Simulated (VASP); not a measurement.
Set up this calculation in VASP 6.6.1, as the native input.

```yaml
Task: single point
Functional: PBE
Potentials_or_basis: VASP PAW PBE potentials, release 64 (Si, Ru_pv)
Cutoff: 500 eV
k_mesh: 6 × 6 × 6
Occupations: gaussian, width 0.2 eV
Spin: no spin polarisation
Dipole_correction: no
Further_INCAR_settings: ALGO = Normal; EDIFF = 1e-06; NBANDS = 23
```

The structure of Si4Ru lies in POSCAR:

```
Si4Ru
1.0
    1.4960591627      0.8637501616      9.1953097306
   -1.4960591627      0.8637501616      9.1953097306
    0.0000000000     -1.7275003194      9.1953097309
Si Ru
4 1
Direct
    0.6030354035      0.6030354035      0.6030354035
    0.2001899961      0.2001899961      0.2001899961
    0.7998100039      0.7998100039      0.7998100039
    0.3969645965      0.3969645965      0.3969645965
    0.0000000000      0.0000000000      0.0000000000
```

The cell was generated, and may not be a known phase.

These files were run (other wordings do the same):

INCAR

```
ALGO = Normal
EDIFF = 1E-6
ENCUT = 500
GGA = PE
GGA_COMPAT = False
ISIF = 2
ISMEAR = 0
LASPH = True
LCHARG = False
LREAL = False
LWAVE = False
NBANDS = 23
NELM = 120
PREC = Accurate
SIGMA = 0.2
```

KPOINTS

```
k-points
0
Gamma
  6 6 6
```

Potentials or basis: VASP PAW PBE potentials, release 64 (Si, Ru_pv).

Launch:

```console
$ cat potpaw_PBE.64/Si/POTCAR potpaw_PBE.64/Ru_pv/POTCAR > POTCAR
$ mpirun -np 1 vasp_std > vasp.out
```

Results of the run:

The pressure is 0.2 GPa. The largest force is 0.014 eV/Å and the band gap on the k mesh is zero (bands 15 and 16 overlap by 5.65 eV).

Caveat: the k points lie up to 0.41 Å⁻¹ apart, too coarse for converged energies and pressures of a metal.

Wall time 6.2 min on 1 thread of Intel Xeon 8481C (shared host), peak memory 0.67 GiB.
